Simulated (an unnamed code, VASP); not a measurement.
One calculation of LiHF2, two programs

```
CELL_PARAMETERS angstrom
2.54750 -1.53490 0.00000
2.54750 1.53490 0.00000
-2.52694 0.00000 4.20152
ATOMIC_POSITIONS crystal
Li 0.00000 0.00000 0.00000
H 0.00000 0.00000 0.50000
F 0.20980 0.20980 0.75070
F 0.80982 0.80982 0.24930
```

Alike in both runs: task single point; functional r2SCAN; k mesh 4 × 4 × 3; no spin polarisation.

|  | VASP | unnamed code |
| --- | --- | --- |
| version | VASP 6.6.1 | unnamed code |
| potentials or method | VASP PAW PBE potentials, release 64 (Li_sv, H, F), cutoff 830 eV | plane waves, PAW |
| occupations | gaussian, width 0.01 eV | fixed |
| valence electrons in the cell | 18 | 18 |

The unnamed code gave:

* rms of the force components (eV/Å): 0.209

Task: Estimate VASP's values.

Result: rms of the force components (eV/Å): 0.246.

VASP's potentials were made for PBE, not for r2SCAN. Atom by atom the forces differ by 0.043 eV/Å (rms over components). The unnamed code's warnings: force scf threshold loose.

The k mesh is coarse, so the values compare programs but aren't converged.
